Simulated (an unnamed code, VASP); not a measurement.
# ScSi2: VASP beside the unnamed code

File INCAR:

```
SYSTEM = ScSi2
PREC = Accurate ; ENCUT = 500
EDIFF = 1E-7 ; ISMEAR = 0
SIGMA = 0.1 ; LREAL = .FALSE.
LASPH = .TRUE. ; NELM = 120
ALGO = Normal ; ISIF = 3
LWAVE = .FALSE. ; LCHARG = .FALSE.
GGA = PE ; IBRION = 2
NSW = 90 ; EDIFFG = -0.04
GGA_COMPAT = .FALSE. ; NELMIN = 4
```

Contents of KPOINTS:

```
Automatic mesh
0
G
  6 6 4
  0 0 0
```

Contents of POSCAR:

```
ScSi2
1.0
    3.6599987106      0.0000000000      0.0000000000
   -1.8299993553      3.1696518612      0.0000000000
    0.0000000000      0.0000000000      3.8700000000
Sc Si
1 2
Direct
    0.0000000000      0.0000000000      0.0000000000
    0.3333333333      0.6666666667      0.5000000000
    0.6666666667      0.3333333333      0.5000000000
```

Input for the unnamed code:

```yaml
crystal:
  lattice:
    - [3.6599987106, 0.0, 0.0]
    - [-1.8299993553, 3.1696518612, 0.0]
    - [0.0, 0.0, 3.87]
  atoms:
    - { symbol: Sc, position: [0.0, 0.0, 0.0] }
    - { symbol: Si, position: [0.3333333333, 0.6666666667, 0.5] }
    - { symbol: Si, position: [0.6666666667, 0.3333333333, 0.5] }
basis:
  ecutwfc: 420
kpoints:
  mp_grid: { grid: [6, 6, 4] }
hamiltonian:
  xc: pbe
scf:
  occupations: { method: gaussian, width: 0.1 }
  lower_state_search: "off"
output:
  forces: true
  stress: true
  eigenvalues: true
relax:
  adjacent_minimum: "off"
  f_tol: 0.04
  max_steps: 70
  cell: { stress_tol: 0.4 }
```

Alike in both runs: task relaxation of cell and atoms; functional PBE; k mesh 6 × 6 × 4; occupations gaussian, width 0.1 eV; no spin polarisation.

|  | VASP | unnamed code |
| --- | --- | --- |
| version | VASP 6.6.1 | unnamed code |
| potentials or method | VASP PAW PBE potentials, release 64 (Sc_sv, Si) | scalar-relativistic, plane waves, PAW |
| plane-wave cutoff (eV) | 500 | 420 |
| valence electrons in the cell | 19 | 19 |

VASP gave:

- gap on the k mesh at the Fermi level, each at its own relaxed structure (eV): none
- relaxed volume (Å³/atom): 16.93
- relaxed length of the cell vector where the two differ most in proportion (Å): 3.628

Problem. What did the unnamed code give for the same quantities?

Solution. gap on the k mesh at the Fermi level, each at its own relaxed structure (eV): none; relaxed volume (Å³/atom): 16.93; relaxed length of the cell vector where the two differ most in proportion (Å): 3.631.

A gap of «none» marks a metal or a gap that the smearing closes.

The k mesh is coarse, so the values compare programs but aren't converged.

How long it took:

- unnamed code: 10 s of wall time on 1 thread of an Arm Neoverse V1, started by `dft run input.yaml --threads 1 --pin off --max-ram 2560MiB --backend cpu --events-out ev --progress --plain --runs-dir out`.

Each time is that of a single run on a shared host, so it is rough. The unnamed code's time covers its whole relaxation, of 8 steps. The unnamed code was a development build. These times show the scale of the cost.
